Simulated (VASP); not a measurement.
## ScAl3As4: single point with PBE

The system is ScAl3As4.

```
Sc Al As
1.0
     5.82969    0.00000    0.00000
     0.00000    5.82969    0.00000
     0.00000    0.00000    5.82969
Sc Al As
1 3 4
Direct
  0.00000 0.00000 0.00000
  0.50000 0.50000 0.00000
  0.50000 0.00000 0.50000
  0.00000 0.50000 0.50000
  0.74122 0.74122 0.25878
  0.74122 0.25878 0.74122
  0.25878 0.74122 0.74122
  0.25878 0.25878 0.25878
```

The cell was generated, and may not be a known phase.

- Program: VASP 6.6.1
- Task: single point
- Functional: PBE
- Potentials or basis: VASP PAW PBE potentials, release 64 (Sc_sv, Al, As)
- Cutoff: 500 eV
- k mesh: 4 × 4 × 4
- Occupations: gaussian, width 0.1 eV
- Spin: no spin polarisation
- Dipole correction: no
- Further INCAR settings: ALGO = Normal; EDIFF = 1e-06; NBANDS = 30

```yaml
Pressure: 0.4 GPa
Band_gap_on_the_k_mesh: 1.64 eV (least direct gap 1.68 eV)
```

Forces on the atoms (eV/Å):
```
Sc   0.000  0.000  0.000
Al   0.000  0.000  0.000
Al   0.000  0.000  0.000
Al   0.000  0.000  0.000
As   0.001  0.001 -0.001
As   0.001 -0.001  0.001
As  -0.001  0.001  0.001
As  -0.001 -0.001 -0.001
```

Levels at points of the mesh, in eV from the valence-band top:
```tsv
k point	band 18	band 19	band 20	band 21	band 22	band 23
(0.00, 0.00, 0.00)	-0.04	-0.04	-0.04	1.64	1.64	1.92
(0.50, 0.00, 0.00)	-1.12	-0.14	-0.14	2.24	2.74	2.86
(0.50, 0.50, 0.00)	-0.62	-0.10	-0.10	2.40	2.59	2.95
(0.50, 0.50, 0.50)	-0.23	-0.23	-0.23	2.19	2.19	2.19
```

Wall time 92 s on 1 thread of Intel(R) Xeon(R) Processor (Emerald Rapids) (shared host), peak memory 0.35 GiB.

A k mesh can miss the band edges.
